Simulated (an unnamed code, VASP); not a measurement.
**Two plane-wave programs on Ag**

POSCAR

```
Ag
1.0
   -1.6342676468      1.7568377203      1.6342676468
    1.6342676468     -1.7568377203      1.6342676468
    1.6342676468      1.7568377203     -1.6342676468
Ag
1
Direct
    0.0000000000      0.0000000000      0.0000000000
```

Contents of INCAR.step1:

```
SYSTEM = Ag
PREC = Accurate
ENCUT = 520
ISMEAR = 0
SIGMA = 0.15
LREAL = .False.
LASPH = .True.
NELM = 60
NBANDS = 12
GGA = PE
ALGO = Normal
EDIFF = 1E-4
LWAVE = .True.
LCHARG = .False.
```

File INCAR.step2:

```
SYSTEM = Ag
PREC = Accurate
ENCUT = 520
EDIFF = 1E-6
ISMEAR = 0
SIGMA = 0.15
LREAL = .False.
LASPH = .True.
NELM = 60
ALGO = Normal
ISIF = 2
LWAVE = .False.
LCHARG = .False.
METAGGA = R2SCAN
LMIXTAU = .True.
NBANDS = 12
ISTART = 1
```

File KPOINTS:

```
Automatic mesh
0
Gamma
  26 26 26
  0 0 0
```

Input for the unnamed code:

```yaml
crystal:
  lattice:
    - [-1.6342676468, 1.7568377203, 1.6342676468]
    - [1.6342676468, -1.7568377203, 1.6342676468]
    - [1.6342676468, 1.7568377203, -1.6342676468]
  atoms:
    - { symbol: Ag, position: [0.0, 0.0, 0.0] }
basis:
  ecutwfc: 500
kpoints:
  mp_grid: { grid: [26, 26, 26] }
hamiltonian:
  xc: r2scan
scf:
  occupations: { method: gaussian, width: 0.15 }
output:
  forces: true
  stress: true
  eigenvalues: true
```

Change from the starting cell: strain +0.0750 x Voigt [0, 1, 0, 0, 0, 0], atoms carried along.

Alike in both runs: task single point; functional r2SCAN; k mesh 26 × 26 × 26; occupations gaussian, width 0.15 eV; no spin polarisation.

|  | VASP | unnamed code |
| --- | --- | --- |
| version | VASP 6.6.1 | unnamed code |
| potentials or method | VASP PAW PBE potentials, release 64 (Ag) | scalar-relativistic, plane waves, PAW |
| plane-wave cutoff (eV) | 520 | 500 |
| valence electrons in the cell | 11 | 19 |

|  | VASP | unnamed code | unnamed code less VASP |
| --- | --- | --- | --- |
| gap on the k mesh at the Fermi level (eV) | none | none | - |
| pressure (GPa) | -6.0 | -6.1 | -0.05 |
| traceless stress, the component that is largest in VASP (GPa) | 0.53 | 0.52 | -0.012 |

VASP's potentials were made for PBE, not for r2SCAN. A gap of «none» marks a metal or a gap that the smearing closes. The functional is the same, so the differences come from potentials, cutoffs and numerics. VASP's potentials hold 11 valence electrons a cell and the unnamed code's 19, so a difference there can come from the potentials and not from the codes.

Time and hardware:

- unnamed code: 75 s of wall time on 1 thread of an Intel Xeon at 2.5 GHz (Skylake/Cascade Lake), started by `dft run input.yaml --threads 1 --pin off --max-ram 2560MiB --backend cpu --events-out ev --progress --plain --runs-dir out`.

Each run was timed once on a shared host, so it is rough. A time includes anything else that the run computed. The unnamed code was a development build. These times show the scale of the cost.
